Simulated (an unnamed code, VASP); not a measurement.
Ge2Sb2O: VASP beside the unnamed code

Contents of INCAR:

```
SYSTEM = Ge2Sb2O
ALGO     = Normal         ! electronic algorithm
EDIFF    = 1E-7           ! SCF threshold, eV
EDIFFG   = -0.04          ! ionic threshold
ENCUT    = 600            ! plane-wave cutoff, eV
GGA      = PE             ! functional
IBRION   = 2              ! ionic algorithm
ISIF     = 3              ! what is computed and relaxed
ISMEAR   = 0              ! smearing method
LASPH    = .TRUE.         ! aspherical terms in the spheres
LCHARG   = .FALSE.        ! write CHGCAR
LREAL    = .FALSE.        ! projectors in reciprocal space
LWAVE    = .FALSE.        ! write WAVECAR
NELM     = 60             ! most SCF steps
NSW      = 90             ! ionic steps
PREC     = Accurate       ! precision mode
SIGMA    = 0.1            ! smearing width, eV
```

KPOINTS

```
k-points
0
G
  4 4 4
  0 0 0
```

POSCAR

```
Ge2Sb2O
1.0
   -2.8632827100      2.8632827100      3.9586449500
    2.8632827100     -2.8632827100      3.9586449500
    2.8632827100      2.8632827100     -3.9586449500
Ge Sb O
2 2 1
Direct
    0.7500000000      0.2500000000      0.5000000000
    0.2500000000      0.7500000000      0.5000000000
    0.5000000000      0.0000000000      0.5000000000
    0.0000000000      0.5000000000      0.5000000000
    0.0000000000      0.0000000000      0.0000000000
```

Input for the unnamed code:

```yaml
crystal:
  lattice:
    - [-2.86328271, 2.86328271, 3.95864495]
    - [2.86328271, -2.86328271, 3.95864495]
    - [2.86328271, 2.86328271, -3.95864495]
  atoms:
    - { symbol: Ge, position: [0.75, 0.25, 0.5] }
    - { symbol: Ge, position: [0.25, 0.75, 0.5] }
    - { symbol: Sb, position: [0.5, 0.0, 0.5] }
    - { symbol: Sb, position: [0.0, 0.5, 0.5] }
    - { symbol: O, position: [0.0, 0.0, 0.0] }
basis:
  ecutwfc: 420
kpoints:
  mp_grid: { grid: [4, 4, 4] }
hamiltonian:
  xc: pbe
scf:
  occupations: { method: gaussian, width: 0.1 }
  lower_state_search: "off"
output:
  forces: true
  stress: true
  eigenvalues: true
relax:
  adjacent_minimum: "off"
  f_tol: 0.04
  max_steps: 70
  cell: { stress_tol: 0.4 }
```

Alike in both runs: task relaxation of cell and atoms; functional PBE; k mesh 4 × 4 × 4; occupations gaussian, width 0.1 eV; no spin polarisation.

```csv
,VASP,unnamed code
version,VASP 6.6.1,unnamed code
potentials or method,"VASP PAW PBE potentials, release 64 (Ge_d, Sb, O)","scalar-relativistic, plane waves, PAW"
plane-wave cutoff (eV),600,420
valence electrons in the cell,44,64
```

```csv
,VASP,unnamed code,unnamed code less VASP
"gap on the k mesh at the Fermi level, each at its own relaxed structure (eV)",none,none,-
relaxed volume (Å³/atom),22.37,22.67,+0.299
relaxed length of the cell vector where the two differ most in proportion (Å),6.409,6.458,+0.0491
```

A gap of «none» marks a metal or a gap that the smearing closes. VASP's potentials hold 44 valence electrons a cell and the unnamed code's 64, so a difference there can come from the potentials and not from the codes.

The k mesh is coarse, so the values compare programs but aren't converged. Neither program's run includes spin-orbit coupling.

Time and hardware:

|  | VASP | unnamed code |
| --- | --- | --- |
| wall time | not given | 63 s |
| run on | 1 core | 1 thread |
| processor | Intel Xeon 6975P-C (Granite Rapids) | Intel Xeon Platinum 8259CL (Skylake/Cascade Lake) |
| launch command | `mpirun -np 1 vasp_std > vasp.out` | `dft run input.yaml --threads 1 --pin off --max-ram 2560MiB --backend cpu --events-out ev --progress --plain --runs-dir out` |

Each time is that of a single run on a host shared with other jobs, which can slow it. The unnamed code's time covers its whole relaxation, of 16 steps. The unnamed code was a development build. These times show the scale of the cost.
